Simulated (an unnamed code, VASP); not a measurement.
One calculation of W13Se28, two programs

```
W Se
1.0
     8.30247   -2.87606    0.00000
    -6.64197   -5.75212    0.00000
     0.00000    0.00000  -15.04383
W Se
13 28
Direct
  0.61594 0.51899 0.25000
  0.19478 0.23294 0.25000
  0.90305 0.38406 0.25000
  0.48101 0.09695 0.25000
  0.03816 0.80522 0.25000
  0.76706 0.96184 0.25000
  0.09531 0.61906 0.75000
  0.38094 0.47624 0.75000
  0.95237 0.19047 0.75000
  0.66667 0.33333 0.75000
  0.23811 0.04763 0.75000
  0.80953 0.76189 0.75000
  0.52376 0.90469 0.75000
  0.09342 0.62070 0.14091
  0.37930 0.47272 0.14091
  0.95987 0.19864 0.13853
  0.66667 0.33333 0.13676
  0.23878 0.04013 0.13853
  0.80136 0.76122 0.13853
  0.52728 0.90658 0.14091
  0.33333 0.66667 0.63839
  0.61901 0.52380 0.63844
  0.19050 0.23812 0.63844
  0.90479 0.38099 0.63844
  0.47620 0.09521 0.63844
  0.04762 0.80950 0.63844
  0.76188 0.95238 0.63844
  0.09342 0.62070 0.35909
  0.37930 0.47272 0.35909
  0.95987 0.19864 0.36147
  0.66667 0.33333 0.36324
  0.23878 0.04013 0.36147
  0.80136 0.76122 0.36147
  0.52728 0.90658 0.35909
  0.33333 0.66667 0.86161
  0.61901 0.52380 0.86156
  0.19050 0.23812 0.86156
  0.90479 0.38099 0.86156
  0.47620 0.09521 0.86156
  0.04762 0.80950 0.86156
  0.76188 0.95238 0.86156
```

Alike in both runs: functional PBE; k mesh 2 × 2 × 2; occupations gaussian, width 0.01 eV; collinear spin.

The unnamed code relaxed the structure, and its values are those at the end. VASP's run is a single point on that final structure, the one shown.

|  | VASP | unnamed code |
| --- | --- | --- |
| version | VASP 6.6.1 | unnamed code |
| potentials or method | VASP PAW PBE potentials, release 64 (W_sv, Se) | scalar-relativistic, plane waves, PAW |
| plane-wave cutoff (eV) | 520 | 420 |
| valence electrons in the cell | 350 | 630 |

The unnamed code gave:

```
rms of the force components (eV/Å)                            : 0.006
net moment per atom (μB)                                      : 0.06
size of the moment on the site where the two differ most (μB) : 0.11
```

Q: Which values does VASP return?

A: rms of the force components (eV/Å): 0.020; net moment per atom (μB): 0.06; size of the moment on the site where the two differ most (μB): 0.14.

Site moments also hang on the region over which each program counts them. With one functional, cell and mesh, what is left measures potentials, basis and numerics. VASP's potentials hold 350 valence electrons a cell and the unnamed code's 630, so a difference there can come from the potentials and not from the codes.

Neither program's run includes spin-orbit coupling.

Cost of the runs:

|  | unnamed code | VASP |
| --- | --- | --- |
| wall time | 7.6 min | not given |
| run on | 4 threads | 1 MPI rank |
| processor | Arm Neoverse V2 | AMD EPYC 7R13 (Zen 3) |
| GPUs | none | 1 NVIDIA H100 GPU |
| launch command | `dft run input.yaml --threads 4 --pin off --max-ram 10240MiB --backend cpu --events-out ev --progress --plain --runs-dir out` | `mpirun -np 1 vasp_std > vasp.out` |

Each time is that of a single run on a shared host, so it is rough. The unnamed code's time covers its whole relaxation, of 4 steps. The unnamed code was a development build.
